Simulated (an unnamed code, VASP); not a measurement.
One calculation of CdI2, two programs

File INCAR:

```
ALGO = Normal
EDIFF = 1E-6
ENCUT = 500
GGA = PE
GGA_COMPAT = False
ISIF = 2
ISMEAR = -1
LASPH = True
LCHARG = False
LREAL = False
LWAVE = False
NBANDS = 20
NELM = 120
PREC = Accurate
SIGMA = 0.05
```

Contents of KPOINTS:

```
k-points
0
Gamma
  7 7 4
```

File POSCAR:

```
CdI2
1.0
    4.2998485098      0.0000000000      0.0000000000
   -2.1499242549      3.7237780420      0.0000000000
    0.0000000000      0.0000000000      6.9492603508
I Cd
2 1
Direct
    0.6666666667      0.3333333333      0.7508000000
    0.3333333333      0.6666666667      0.2492000000
    0.0000000000      0.0000000000      0.0000000000
```

Contents of input.yaml:

```yaml
crystal:
  lattice:
    - [4.2998485098, 0.0, 0.0]
    - [-2.1499242549, 3.723778042, 0.0]
    - [0.0, 0.0, 6.9492603508]
  atoms:
    - { symbol: I, position: [0.6666666667, 0.3333333333, 0.7508] }
    - { symbol: I, position: [0.3333333333, 0.6666666667, 0.2492] }
    - { symbol: Cd, position: [0.0, 0.0, 0.0] }
kpoints:
  mp_grid: { grid: [7, 7, 4] }
scf:
  occupations: { method: fermi_dirac, width: 0.05 }
hamiltonian:
  xc: pbe
  pseudopotentials: { kind: all_electron, lapw: { basis_error: 0.001 } }
output:
  forces: true
  stress: true
  eigenvalues: true
```

Change from the starting cell: volume scaled by 1.04.

Alike in both runs: task single point; functional PBE; k mesh 7 × 7 × 4; occupations fermi-dirac, width 0.05 eV; no spin polarisation.

```csv
,VASP,unnamed code
version,VASP 6.6.1,unnamed code
potentials or method,"VASP PAW PBE potentials, release 64 (I, Cd), cutoff 500 eV","all-electron LAPW, scalar-relativistic"
```

The unnamed code gave:

```
gap on the k mesh at the Fermi level (eV) : 2.36
least direct gap on the mesh (eV)         : 2.48
pressure (GPa)                            : 0.5
rms of the force components (eV/Å)        : 0.040
```

**Question.** Which values does VASP return?

**Answer.** gap on the k mesh at the Fermi level (eV): 2.35; least direct gap on the mesh (eV): 2.47; pressure (GPa): 0.6; rms of the force components (eV/Å): 0.031.

Atom by atom the forces differ by 0.009 eV/Å (rms over components). The unnamed code ran all-electron here, and VASP with PAW potentials.

Neither program's run includes spin-orbit coupling.

Cost of the runs:

- unnamed code: 10 s of wall time on 2 threads of an Arm Neoverse V2, started by `dft run input.yaml --threads 2 --pin off --max-ram 6144MiB --backend cpu --events-out ev --progress --plain --runs-dir out`.

Each time is that of a single run on a shared host, so it is rough. A time includes anything else that the run computed. The unnamed code was a development build.
